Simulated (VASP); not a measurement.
## Y: single point with LDA

Crystal: Y.

```
CELL_PARAMETERS angstrom
-1.88793 1.88793 1.88793
1.88793 -1.88793 1.88793
1.88793 1.88793 -1.88793
ATOMIC_POSITIONS crystal
Y 0.00000 0.00000 0.00000
```

This isn't the form of Y at room conditions, which is hcp.

```yaml
Program: VASP 6.6.1
Task: single point
Functional: LDA
Potentials_or_basis: VASP PAW LDA potentials, release 64 (Y_sv)
Cutoff: 500 eV
k_mesh: 14 × 14 × 14
Occupations: fermi-dirac, width 0.05 eV
Spin: no spin polarisation
```

```yaml
Pressure: 5.2 GPa
Band_gap_on_the_k_mesh: zero (an odd number of electrons rules out a gap without spin polarisation)
```

Levels at points of the mesh, in eV from the Fermi level:
```csv
k point,band 2,band 3,band 4,band 5,band 6,band 7,band 8,band 9
"(0.00, 0.00, 0.00)",-21.76,-21.76,-21.76,-5.04,1.83,1.83,1.83,4.23
"(0.50, 0.00, 0.00)",-22.81,-22.08,-21.77,-2.33,-0.02,1.61,4.24,5.03
"(0.50, 0.50, 0.50)",-22.47,-22.47,-22.47,-2.00,-2.00,6.48,6.48,6.48
```

Run time: 36 s on 1 thread of Intel Xeon 8259CL, on a shared host, peak memory 0.13 GiB.

Caveat: the cell stands under pressure.
